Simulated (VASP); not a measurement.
Crystal: HfC.

```
Hf C
1.0
     0.00000    2.32500    2.32500
     2.32500    0.00000    2.32500
     2.32500    2.32500    0.00000
Hf C
1 1
Direct
  0.50000 0.50000 0.50000
  0.00000 0.00000 0.00000
```

Base run:

- Program: VASP 6.6.1
- Functional: BLYP
- Potentials or basis: VASP PAW PBE potentials, release 64 (Hf_pv, C)
- Cutoff: 600 eV
- k mesh: 12 × 12 × 12
- Occupations: fermi-dirac, width 0.05 eV
- Spin: no spin polarisation

Its results: band gap on the k mesh zero (bands 7 and 8 overlap by 1.38 eV); pressure 7.5 GPa.

The run is repeated on the same cell with these changes: functional from BLYP to revPBE. What comes out?

Band gap on the k mesh zero (bands 7 and 8 overlap by 1.42 eV); pressure 2.4 GPa.

Caveats: the PAW data sets were made with another functional, which shifts forces and pressure a little; spin-orbit coupling is left out, which moves the levels of the heavy elements; the cell stands under pressure (at least some runs).

Wall times with 2 atoms in the input: revPBE single point, 34 s; BLYP single point, 53 s. They ran on one MPI rank of Intel Xeon 8481C. Launch command: `mpirun -np 1 vasp_std > vasp.out`. Each time covers all that its run computed. The hosts were shared with other jobs.
